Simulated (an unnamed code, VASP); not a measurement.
Te in VASP and in the unnamed code

The input INCAR:

```
SYSTEM = Te
  ALGO = Normal
  EDIFF = 1E-6
  ENCUT = 520
  GGA = PS
  ISIF = 2
  ISMEAR = -1
  LASPH = .True.
  LCHARG = .True.
  LELF = .True.
  LREAL = .False.
  LVHAR = .True.
  LWAVE = .False.
  NBANDS = 13
  NELM = 100
  PREC = Accurate
  SIGMA = 0.1
```

The input KPOINTS:

```
k-points
0
Gamma
  10 10 10
  0 0 0
```

The input POSCAR:

```
Te
1.0
    0.0000000000      3.3816221436      3.3816221436
    3.3816221436      0.0000000000      3.3816221436
    3.3816221436      3.3816221436      0.0000000000
Te
2
Direct
   -0.1250000000     -0.1250000000     -0.1250000000
    0.1250000000      0.1250000000      0.1250000000
```

Input for the unnamed code:

```yaml
crystal:
  lattice:
    - [0.0, 3.3816221436, 3.3816221436]
    - [3.3816221436, 0.0, 3.3816221436]
    - [3.3816221436, 3.3816221436, 0.0]
  atoms:
    - { symbol: Te, position: [-0.125, -0.125, -0.125] }
    - { symbol: Te, position: [0.125, 0.125, 0.125] }
kpoints:
  mp_grid: { grid: [10, 10, 10] }
scf:
  occupations: { method: fermi_dirac, width: 0.1 }
hamiltonian:
  xc: pbesol
  pseudopotentials: { kind: paw }
output:
  forces: true
  stress: true
  eigenvalues: true
  populations: true
```

Change from the starting cell: volume scaled by 0.88, PAW files.

Alike in both runs: task single point; functional PBEsol; k mesh 10 × 10 × 10; occupations fermi-dirac, width 0.1 eV; no spin polarisation.

|  | VASP | unnamed code |
| --- | --- | --- |
| version | VASP 6.6.1 | unnamed code |
| potentials or method | VASP PAW PBE potentials, release 64 (Te) | PAW with the unnamed code's default frozen-core files, scalar-relativistic |
| plane-wave cutoff (eV) | 520 | 420 |
| valence electrons in the cell | 12 | 32 |

|  | VASP | unnamed code | unnamed code less VASP |
| --- | --- | --- | --- |
| pressure (GPa) | 5.2 | 5.1 | -0.08 |

VASP's potentials were made for PBE, not for PBEsol. VASP's potentials hold 12 valence electrons a cell and the unnamed code's 32, so a difference there can come from the potentials and not from the codes.

Spin-orbit coupling is off throughout.

Cost of the runs:

|  | VASP | unnamed code |
| --- | --- | --- |
| wall time | not given | 9.3 s |
| run on | 1 core | 1 thread |
| processor | Intel Xeon Platinum 8488C (Sapphire Rapids) | Arm Neoverse V1 |
| launch command | `mpirun -np 1 vasp_std > vasp.out` | `dft run input.yaml --threads 1 --pin off --max-ram 2048MiB --backend cpu --events-out ev --progress --plain --runs-dir out` |

Each time is that of a single run on a shared host, so it is rough. A run may also have computed things that aren't shown. The unnamed code was a development build. These times show the scale of the cost.
